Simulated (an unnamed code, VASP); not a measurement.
## Two plane-wave programs on Te2Mo

```xyz
3
Lattice="3.5046 0.0000 0.0000 -1.7523 3.0351 0.0000 0.0000 0.0000 32.0000" Properties=species:S:1:pos:R:3 pbc="T T T"
Mo    0.0000    0.0000   16.0000
Te    0.0000    2.0234   17.8166
Te    0.0000    2.0234   14.1834
```

Alike in both runs: functional PBE; dispersion D3(BJ); k mesh 9 × 9 × 1; occupations gaussian, width 0.02 eV; no spin polarisation.

The unnamed code relaxed the structure, and its values are those at the end. VASP's run is a single point on that final structure, the one shown.

|  | VASP | unnamed code |
| --- | --- | --- |
| version | VASP 6.6.1 | unnamed code |
| potentials or method | VASP PAW PBE potentials, release 64 (Mo_sv, Te), cutoff 400 eV | scalar-relativistic, plane waves, PAW |
| valence electrons in the cell | 26 | 46 |

The unnamed code gave:

| Item | Value |
| --- | --- |
| gap on the k mesh at the Fermi level (eV) | 1.19 |
| least direct gap on the mesh (eV) | 1.19 |
| rms of the force components (eV/Å) | 0.000 |

Q: Which values does VASP return?

A: gap on the k mesh at the Fermi level (eV): 1.19; least direct gap on the mesh (eV): 1.19; rms of the force components (eV/Å): 0.007.

VASP's potentials hold 26 valence electrons a cell and the unnamed code's 46, so a difference there can come from the potentials and not from the codes. The unnamed code's warnings: relaxed geometry near dispersion switch.

Spin-orbit coupling is off throughout.

How long it took:

- unnamed code: 5 s of wall time on 2 threads of an AMD EPYC 9R45 (Zen 5), started by `dft run input.yaml --threads 2 --pin off --max-ram 6144MiB --backend cpu --events-out ev --progress --plain --runs-dir out`.

Each run was timed once on a shared host, so it is rough. The unnamed code's time covers its whole relaxation, of 2 steps. The unnamed code was a development build.
